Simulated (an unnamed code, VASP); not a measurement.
# InO in VASP and in the unnamed code

POSCAR

```
InO
1.0
    3.2982011802      0.0000000000      0.0000000000
   -1.6491005901      2.9909172868      0.0000000000
    0.0000000000      0.0000000000     15.8771000000
In O
2 2
Direct
    0.6666666667      0.3333333333      0.5900210000
    0.6666666667      0.3333333333      0.4099790000
    0.0000000000      0.0000000000      0.6398670000
    0.0000000000      0.0000000000      0.3601330000
```

The input INCAR.step1:

```
SYSTEM = InO
  PREC = Accurate
  ENCUT = 660
  ISMEAR = 0
  SIGMA = 0.05
  LREAL = .False.
  LASPH = .True.
  NELM = 120
  NBANDS = 27
  GGA = PE
  ALGO = Normal
  EDIFF = 1E-5
  LWAVE = .True.
  LCHARG = .False.
  GGA_COMPAT = .False.
```

The input INCAR.step2:

```
SYSTEM = InO
  PREC = Accurate
  ENCUT = 660
  EDIFF = 1E-6
  ISMEAR = 0
  SIGMA = 0.05
  LREAL = .False.
  LASPH = .True.
  NELM = 120
  ALGO = Normal
  ISIF = 2
  LWAVE = .False.
  LCHARG = .True.
  METAGGA = R2SCAN
  LMIXTAU = .True.
  LELF = .True.
  LVHAR = .True.
  NBANDS = 27
  ISTART = 1
  GGA_COMPAT = .False.
```

The input KPOINTS:

```
regular mesh
0
Gamma
  12 12 2
  0 0 0
```

Input for the unnamed code:

```yaml
crystal:
  lattice:
    - [3.2982011802, 0.0, 0.0]
    - [-1.6491005901, 2.9909172868, 0.0]
    - [0.0, 0.0, 15.8771]
  atoms:
    - { symbol: In, position: [0.6666666667, 0.3333333333, 0.590021] }
    - { symbol: In, position: [0.6666666667, 0.3333333333, 0.409979] }
    - { symbol: O, position: [0.0, 0.0, 0.639867] }
    - { symbol: O, position: [0.0, 0.0, 0.360133] }
basis:
  ecutwfc: 500
kpoints:
  mp_grid: { grid: [12, 12, 2] }
hamiltonian:
  xc: r2scan
scf:
  occupations: { method: gaussian, width: 0.05 }
output:
  forces: true
  stress: true
  eigenvalues: true
```

Change from the starting cell: strain -0.0450 x Voigt [1, 0, 0, 0, 0, 0], atoms carried along.

Alike in both runs: task single point; functional r2SCAN; k mesh 12 × 12 × 2; occupations gaussian, width 0.05 eV; no spin polarisation.

|  | VASP | unnamed code |
| --- | --- | --- |
| version | VASP 6.6.1 | unnamed code |
| potentials or method | VASP PAW PBE potentials, release 64 (In_d, O), cutoff 660 eV | scalar-relativistic, plane waves, PAW |
| valence electrons in the cell | 38 | 38 |

The unnamed code gave:

* gap on the k mesh at the Fermi level (eV): 0.68
* least direct gap on the mesh (eV): 1.63
* rms of the force components (eV/Å): 0.231

**Question.** Which values does VASP return?

**Answer.** gap on the k mesh at the Fermi level (eV): 0.69; least direct gap on the mesh (eV): 1.63; rms of the force components (eV/Å): 0.251.

VASP's potentials were made for PBE, not for r2SCAN. Atom by atom the forces differ by 0.035 eV/Å (rms over components).

Cost of the runs:

|  | VASP | unnamed code |
| --- | --- | --- |
| wall time | not given | 20 s |
| run on | 1 core | 1 thread |
| processor | Intel Xeon 8259CL | AMD EPYC 9R45 (Zen 5) |
| launch command | `mpirun -np 1 vasp_std > vasp.out` | `dft run input.yaml --threads 1 --pin off --max-ram 2560MiB --backend cpu --events-out ev --progress --plain --runs-dir out` |

Each time is that of a single run on a host shared with other jobs, which can slow it. A run may also have computed things that aren't shown. The unnamed code was a development build. These times show the scale of the cost.
